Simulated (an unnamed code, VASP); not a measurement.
## Al5P2: VASP beside the unnamed code

The input INCAR:

```
SYSTEM = Al5P2
ALGO = Normal ; EDIFF = 1E-7
EDIFFG = -0.01 ; ENCUT = 600
GGA = PE ; IBRION = 2
ISIF = 3 ; ISMEAR = 0
LASPH = .TRUE. ; LCHARG = .FALSE.
LREAL = .FALSE. ; LWAVE = .FALSE.
NELM = 100 ; NSW = 100
PREC = Accurate ; SIGMA = 0.1
```

KPOINTS

```
k-points
0
G
  12 12 4
  0 0 0
```

The input POSCAR:

```
Al5P2
1.0
    3.6123660995      0.0000000000      0.0000000000
   -1.8061830497      3.1284008099      0.0000000000
    0.0000000000      0.0000000000     11.9607925585
Al P
5 2
Direct
    0.0000000000      0.0000000000      0.8905550884
    0.3333333333      0.6666666667      0.6555164770
    0.0000000000      0.0000000000      0.1094449116
    0.6666666667      0.3333333333      0.3444835230
    0.0000000000      0.0000000000      0.5000000000
    0.6666666667      0.3333333333      0.7869114572
    0.3333333333      0.6666666667      0.2130885428
```

Input for the unnamed code:

```yaml
crystal:
  lattice:
    - [3.6123660995, 0.0, 0.0]
    - [-1.8061830497, 3.1284008099, 0.0]
    - [0.0, 0.0, 11.9607925585]
  atoms:
    - { symbol: Al, position: [0.0, 0.0, 0.8905550884] }
    - { symbol: Al, position: [0.3333333333, 0.6666666667, 0.655516477] }
    - { symbol: Al, position: [0.0, 0.0, 0.1094449116] }
    - { symbol: Al, position: [0.6666666667, 0.3333333333, 0.344483523] }
    - { symbol: Al, position: [0.0, 0.0, 0.5] }
    - { symbol: P, position: [0.6666666667, 0.3333333333, 0.7869114572] }
    - { symbol: P, position: [0.3333333333, 0.6666666667, 0.2130885428] }
basis:
  ecutwfc: 420
kpoints:
  mp_grid: { grid: [12, 12, 4] }
hamiltonian:
  xc: pbe
scf:
  occupations: { method: gaussian, width: 0.1 }
output:
  forces: true
  stress: true
  eigenvalues: true
relax:
  adjacent_minimum: "off"
  f_tol: 0.01
  max_steps: 80
  cell: { stress_tol: 0.05 }
```

Alike in both runs: task relaxation of cell and atoms; functional PBE; k mesh 12 × 12 × 4; occupations gaussian, width 0.1 eV; no spin polarisation.

|  | VASP | unnamed code |
| --- | --- | --- |
| version | VASP 6.6.1 | unnamed code |
| potentials or method | VASP PAW PBE potentials, release 64 (Al, P) | scalar-relativistic, plane waves, PAW |
| plane-wave cutoff (eV) | 600 | 420 |
| valence electrons in the cell | 25 | 25 |

The unnamed code gave:

- gap on the k mesh at the Fermi level, each at its own relaxed structure (eV): none
- relaxed volume (Å³/atom): 19.05
- relaxed length of the cell vector where the two differ most in proportion (Å): 3.563

Task: Which values does VASP return?

Result: gap on the k mesh at the Fermi level, each at its own relaxed structure (eV): none; relaxed volume (Å³/atom): 19.04; relaxed length of the cell vector where the two differ most in proportion (Å): 3.562.

A gap of «none» marks a metal or a gap that the smearing closes.

Run times:

|  | VASP | unnamed code |
| --- | --- | --- |
| wall time | not given | 36 s |
| run on | 1 core | 1 thread |
| processor | Intel Xeon 8259CL | Intel Xeon 6975P-C (Granite Rapids) |
| launch command | `mpirun -np 1 vasp_std > vasp.out` | `dft run input.yaml --threads 1 --pin off --max-ram 2560MiB --backend cpu --events-out ev --progress --plain --runs-dir out` |

Each time is that of a single run on a host shared with other jobs, which can slow it. The unnamed code's time covers its whole relaxation, of 7 steps. The unnamed code was a development build.
